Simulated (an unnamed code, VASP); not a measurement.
# Pt in VASP and in the unnamed code

```xyz
1
Lattice="0.0000 1.9850 1.9850 1.9850 0.0000 1.9850 1.9850 1.9850 0.0000" Properties=species:S:1:pos:R:3 pbc="T T T"
Pt    0.0000    0.0000    0.0000
```

Alike in both runs: functional PBE; k mesh 18 × 18 × 18; occupations gaussian, width 0.1 eV; no spin polarisation.

The unnamed code relaxed the structure, and its values are those at the end. VASP's run is a single point on that final structure, the one shown.

|  | VASP | unnamed code |
| --- | --- | --- |
| version | VASP 6.6.1 | unnamed code |
| potentials or method | VASP PAW PBE potentials, release 64 (Pt) | scalar-relativistic, plane waves, PAW |
| plane-wave cutoff (eV) | 500 | 420 |
| valence electrons in the cell | 10 | 18 |

```tsv
	VASP	unnamed code	unnamed code less VASP
gap on the k mesh at the Fermi level (eV)	none	none	-
pressure (GPa)	-0.4	0.0	+0.43
```

A gap of «none» marks a metal or a gap that the smearing closes. VASP's potentials hold 10 valence electrons a cell and the unnamed code's 18, so a difference there can come from the potentials and not from the codes.

Spin-orbit coupling is off throughout.

Cost of the runs:

- unnamed code: 3 s of wall time on 4 threads of an Arm Neoverse V1, started by `dft run input.yaml --threads 4 --pin off --max-ram 12288MiB --backend cpu --events-out ev --progress --plain --runs-dir out`.

Each time is that of a single run on a host shared with other jobs, which can slow it. The unnamed code's time covers its whole relaxation, of 4 steps. The unnamed code was a development build.
